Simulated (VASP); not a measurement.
# Cu: single point with PBEsol

The system is Cu.

```xyz
1
Lattice="-1.2432 1.2432 1.2432 1.2432 -1.2432 1.2432 1.2432 1.2432 -1.2432" Properties=species:S:1:pos:R:3 pbc="T T T"
Cu    0.0000    0.0000    0.0000
```

This isn't the form of Cu at room conditions, which is fcc.

```yaml
Program: VASP 6.6.1
Task: single point
Functional: PBEsol
Potentials_or_basis: VASP PAW PBE potentials, release 64 (Cu)
Cutoff: 600 eV
k_mesh: 22 × 22 × 22
Occupations: fermi-dirac, width 0.05 eV
Spin: no spin polarisation
Dipole_correction: no
Further_INCAR_settings: ALGO = Normal; EDIFF = 1e-06; NBANDS = 12
```

```
Pressure               : 171.5 GPa
Band gap on the k mesh : zero (an odd number of electrons rules out a gap without spin polarisation)
```

Levels at points of the mesh, in eV from the Fermi level:
```csv
k point,band 1,band 2,band 3,band 4,band 5,band 6,band 7,band 8,band 9,band 10
"(0.00, 0.00, 0.00)",-13.43,-5.13,-5.13,-5.13,-3.23,-3.23,28.82,28.82,28.82,36.02
"(0.50, 0.00, 0.00)",-8.51,-6.53,-3.26,-2.98,-2.07,-1.78,7.07,20.71,23.55,27.21
"(0.50, 0.50, 0.50)",-8.20,-8.20,-2.11,-2.11,-2.11,10.18,10.18,10.18,17.23,17.23
```

Run time: 44 s on 1 thread of Intel Xeon 8481C, on a shared host, peak memory 0.15 GiB.

Caveat: the cell stands under pressure; the PAW data sets were made with another functional, which shifts forces and pressure a little.
